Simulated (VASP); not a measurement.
# Al19Ag in VASP: notebook, part 2 of 2

VASP 6.6.1. Earlier steps stand in the parts before.

## Step 3: Single point, r2SCAN+rVV10

File POSCAR:

```
Al19Ag
1.0
    5.6372161073      0.0000000286      0.0000000000
   -2.8186080784      4.8819723413      0.0000000000
    0.0000000000      0.0000000000     21.2055429629
Al Ag
19 1
Direct
    0.0000000000      0.0000000000      0.2807177745
    0.0006025384      0.5003012692      0.2807033976
    0.4996987308      0.9993974616      0.2807033976
    0.4996987308      0.5003012692      0.2807033976
    0.3331301530      0.1665650765      0.3910444992
    0.3333333333      0.6666666667      0.3906737295
    0.8334349235      0.1665650765      0.3910444992
    0.8334349235      0.6668698470      0.3910444992
    0.6666666667      0.3333333333      0.4998390048
    0.6660527926      0.8330263963      0.4997774619
    0.1669736037      0.3339472074      0.4997774619
    0.1669736037      0.8330263963      0.4997774619
   -0.0016866210      0.4991566895      0.6089113041
    0.0000000000      0.0000000000      0.6083155961
    0.5008433105      0.4991566895      0.6089113041
    0.5008433105      0.0016866210      0.6089113041
    0.3317065643      0.1658532822      0.7194574821
    0.8341467178      0.6682934357      0.7194574821
    0.8341467178      0.1658532822      0.7194574821
    0.3333333333      0.6666666667      0.7207527568
```

File INCAR.step1:

```
SYSTEM = Al19Ag
PREC = Accurate ; ENCUT = 440
ISMEAR = 1 ; SIGMA = 0.1
LREAL = .False. ; LASPH = .True.
NELM = 120 ; LDIPOL = .True.
IDIPOL = 3 ; DIPOL = 0.5 0.5 0.500
NBANDS = 50 ; GGA = PE
ALGO = Normal ; EDIFF = 1E-5
LWAVE = .True. ; LCHARG = .False.
GGA_COMPAT = .False. ; NELMDL = -8
```

File INCAR.step2:

```
SYSTEM = Al19Ag
PREC = Accurate ; ENCUT = 440
EDIFF = 1E-6 ; ISMEAR = 1
SIGMA = 0.1 ; LREAL = .False.
LASPH = .True. ; NELM = 120
ALGO = Normal ; ISIF = 2
LWAVE = .False. ; LCHARG = .False.
LDIPOL = .True. ; IDIPOL = 3
DIPOL = 0.5 0.5 0.500 ; METAGGA = R2SCAN
LMIXTAU = .True. ; LUSE_VDW = .True.
IVDW_NL = 2 ; BPARAM = 11.95
CPARAM = 0.0093 ; NBANDS = 50
ISTART = 1 ; GGA_COMPAT = .False.
```

File KPOINTS:

```
regular mesh
0
Gamma
  9 9 1
  0 0 0
```

Potentials or basis: VASP PAW PBE potentials, release 64 (Al, Ag).

Run with:

```sh
cat potpaw_PBE.64/Al/POTCAR potpaw_PBE.64/Ag/POTCAR > POTCAR
cp INCAR.step1 INCAR
mpirun -np 1 vasp_std > vasp.out
cp INCAR.step2 INCAR
mpirun -np 1 vasp_std > vasp.out
```

OUTCAR:

```text
SYSTEM = Al19Ag
   PREC = Accurate
   ENCUT = 440
   EDIFF = 1E-6
   ISMEAR = 1
   LREAL = .False.
   LASPH = .True.
   NELM = 120
   ISIF = 2
   METAGGA = R2SCAN
   IVDW_NL = 2
   BPARAM = 11.95
   ISTART = 1

 ion  position               nearest neighbor table
   1  0.000  0.000  0.281-   3 2.82   3 2.82   2 2.82   2 2.82   4 2.82   4 2.82   7 2.85   5 2.85
                             8 2.85
   2  0.001  0.500  0.281-   4 2.81   3 2.81   1 2.82   1 2.82   4 2.82   3 2.82   6 2.84   8 2.85
                             7 2.85
   3  0.500  0.999  0.281-   4 2.81   2 2.81   1 2.82   1 2.82   4 2.82   2 2.82   6 2.84   5 2.85
                             7 2.85
   4  0.500  0.500  0.281-   2 2.81   3 2.81   1 2.82   1 2.82   2 2.82   3 2.82   6 2.84   8 2.85
                             5 2.85
   5  0.333  0.167  0.391-   7 2.82   8 2.82   6 2.82   6 2.82   7 2.82   8 2.82  11 2.82  12 2.82
                             9 2.82   1 2.85   3 2.85   4 2.85
   6  0.333  0.667  0.391-   8 2.82   5 2.82   7 2.82   7 2.82   8 2.82   5 2.82  12 2.83  10 2.83
                            11 2.83   2 2.84   3 2.84   4 2.84
   7  0.833  0.167  0.391-   5 2.82   8 2.82   6 2.82   6 2.82   5 2.82   8 2.82  11 2.82  10 2.82
                             9 2.82   1 2.85   3 2.85   2 2.85
   8  0.833  0.667  0.391-   7 2.82   5 2.82   6 2.82   6 2.82   7 2.82   5 2.82  10 2.82  12 2.82
                             9 2.82   1 2.85   2 2.85   4 2.85
   9  0.667  0.333  0.500-  11 2.82  10 2.82  12 2.82  12 2.82  11 2.82  10 2.82  13 2.82  16 2.82
[... 9 lines left out ...]
  14  0.000  0.000  0.608-  16 2.82  16 2.82  13 2.82  13 2.82  15 2.82  15 2.82  12 2.82  10 2.82
                            11 2.82  17 2.86  18 2.86  19 2.86
  15  0.501  0.499  0.609-  13 2.80  16 2.80  14 2.82  14 2.82   9 2.82  11 2.83  10 2.83  13 2.83
                            16 2.83  18 2.85  17 2.85  20 2.88
  16  0.501  0.002  0.609-  15 2.80  13 2.80  14 2.82  14 2.82   9 2.82  10 2.83  12 2.83  15 2.83
                            13 2.83  19 2.85  17 2.85  20 2.88
  17  0.332  0.166  0.719-  19 2.80  18 2.80  20 2.82  20 2.82  19 2.83  18 2.83  15 2.85  16 2.85
                            14 2.86
  18  0.834  0.668  0.719-  19 2.80  17 2.80  20 2.82  20 2.82  19 2.83  17 2.83  15 2.85  13 2.85
                            14 2.86
  19  0.834  0.166  0.719-  17 2.80  18 2.80  20 2.82  20 2.82  17 2.83  18 2.83  16 2.85  13 2.85
                            14 2.86
  20  0.333  0.667  0.721-  18 2.82  18 2.82  17 2.82  17 2.82  19 2.82  19 2.82  13 2.88  16 2.88
[... 207 lines left out ...]

 Free energy of the ion-electron system (eV)
  ---------------------------------------------------
  ext. energy  EPLUGINS =         0.00000000
  ---------------------------------------------------
  free energy    TOTEN  =      -144.09938720 eV

  energy without entropy =     -144.10539777  energy(sigma->0) =     -144.10139072

 E-fermi :   2.8080     XC(G=0):  -6.9845

 val. band max:        2.8028758115   @ k =   0.1111   0.0000   0.0000
 cond. band min:       2.8277779871   @ k =   0.4444   0.1111   0.0000
 fundamental gap:      0.0249021756
 Fermi energy:         2.8080001626

 k-point     1 :       0.0000    0.0000    0.0000
  band No.  band energies     occupation
      1      -9.0037      2.00000
      2      -8.1769      2.00000
      3      -6.9578      2.00000
      4      -5.4258      2.00000
      5      -3.5969      2.00000
      6      -3.5552      2.00000
[... 577 lines left out ...]
     45       5.8167      0.00000
     46       5.8618      0.00000
 [bands above 46 left out]

------------------------ aborting loop because EDIFF is reached ----------------------------------------

 vacuum level on the upper side and lower side of the slab       (xc-potential included)        -0.081        -0.080

  FORCE on cell =-STRESS in cart. coord.  units (eV):
  Direction    XX          YY          ZZ          XY          YZ          ZX
  --------------------------------------------------------------------------------------
  -------------------------------------------------------------------------------------
  Total       -7.2517991     -7.2517991     -0.3772278     -0.0000000     -0.0000000     -0.0000000
  in kB      -19.9088856    -19.9088856     -1.0356306     -0.0000000     -0.0000000     -0.0000000
  external PRESSURE =     -13.6178006 kB  Pullay stress =       0.0000000 kB

 VOLUME and BASIS-vectors are now :
 -----------------------------------------------------------------------------
  energy-cutoff  :      440.00
  volume of cell :      583.59
      direct lattice vectors                 reciprocal lattice vectors
     5.637216107  0.000000029  0.000000000     0.177392525  0.102417623  0.000000000
    -2.818608078  4.881972341  0.000000000    -0.000000001  0.204835244  0.000000000
     0.000000000  0.000000000 21.205542963     0.000000000  0.000000000  0.047157482

 POSITION                                       TOTAL-FORCE (eV/Angst)
 -----------------------------------------------------------------------------------
      0.00000      0.00000      5.95277         0.000000     -0.000000      0.003014
     -1.40676      2.44246      5.95247         0.000604      0.000349      0.005859
     -0.00000      4.87903      5.95247         0.000000     -0.000697      0.005859
      1.40676      2.44246      5.95247        -0.000604      0.000349      0.005859
      1.40844      0.81317      8.29231        -0.000965     -0.000557      0.001972
     -0.00000      3.25465      8.28445         0.000000     -0.000000      0.001334
[... 12 lines left out ...]
      4.23479      0.80969     15.25649         0.000274     -0.000158     -0.006656
     -0.00000      3.25465     15.28395         0.000000     -0.000000      0.002527
 -----------------------------------------------------------------------------------
    total drift:                               -0.000001     -0.000001     -0.000679

  FREE ENERGIE OF THE ION-ELECTRON SYSTEM (eV)
  ---------------------------------------------------
  free  energy   TOTEN  =      -144.0993871993 eV

  energy  without entropy=     -144.1053977679  energy(sigma->0) =     -144.10139072

 vacuum level on the upper side and lower side of the slab         6.948         6.942
```

Wall time 86 min (1 thread of AMD EPYC 9755, shared host); peak memory 1.4 GiB.

Results:

* Free energy: -144.0994 eV
* Largest force: 0.007 eV/Å
* Band gap on the k mesh: zero (bands 34 and 35 overlap by 1.72 eV)

Forces in eV/Å, atoms in the order of the input:
```
Al   0.000  0.000  0.003
Al   0.001  0.000  0.006
Al   0.000 -0.001  0.006
Al  -0.001  0.000  0.006
Al  -0.001 -0.001  0.002
Al   0.000  0.000  0.001
Al   0.001 -0.001  0.002
Al   0.000  0.001  0.002
Al   0.000  0.000 -0.001
Al   0.001  0.001 -0.001
Al   0.000 -0.001 -0.001
Al  -0.001  0.001 -0.001
Al   0.000  0.000 -0.002
Al   0.000  0.000 -0.002
Al   0.000  0.000 -0.002
Al   0.000  0.000 -0.002
Al   0.000  0.000 -0.007
Al   0.000  0.000 -0.007
Al   0.000  0.000 -0.007
Ag   0.000  0.000  0.003
```

Levels at points of the mesh, in eV from the Fermi level:
```tsv
k point	band 33	band 34	band 35	band 36	band 37	band 38
(0.00, 0.00, 0.00)	-1.30	-1.12	-1.12	-0.80	0.27	0.54
```

Caveat: the PAW data sets were made with another functional, which shifts forces and pressure a little.

The gap in the log of VASP goes by the Fermi energy; the results here count the filled bands.